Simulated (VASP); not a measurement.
MgO:

```
CELL_PARAMETERS angstrom
0.00000 2.10748 2.10748
2.10748 0.00000 2.10748
2.10748 2.10748 0.00000
ATOMIC_POSITIONS crystal
Mg 0.00000 0.00000 0.00000
O 0.50000 0.50000 0.50000
```

Base run:

| Property | Result |
| --- | --- |
| Program | VASP 6.6.1 |
| Functional | r2SCAN |
| Potentials or basis | VASP PAW PBE potentials, release 64 (Mg, O) |
| Cutoff | 520 eV |
| k mesh | 10 × 10 × 10 |
| Occupations | gaussian, width 0.02 eV |
| Spin | no spin polarisation |

Its results: band gap on the k mesh 5.58 eV; pressure -2.4 GPa.

**Question.** The run is repeated on the same cell with these changes: functional from r2SCAN to PBEsol; further incar settings from ALGO = Normal; EDIFF = 1e-07; NBANDS = 11 to ALGO = Normal; EDIFF = 1e-06; NBANDS = 11. What comes out?

**Answer.** Band gap on the k mesh 4.61 eV; pressure -0.6 GPa.

Caveats: the PAW data sets were made with another functional, which shifts forces and pressure a little.

Wall time of the runs with 2 atoms in the input: PBEsol single point, 15 s; r2SCAN single point, 31 s. They ran on one MPI rank of Intel Xeon Platinum 8375C (Ice Lake). Launch command: `mpirun -np 1 vasp_std > vasp.out`. This isn't a like-for-like benchmark. The hosts were shared with other jobs.
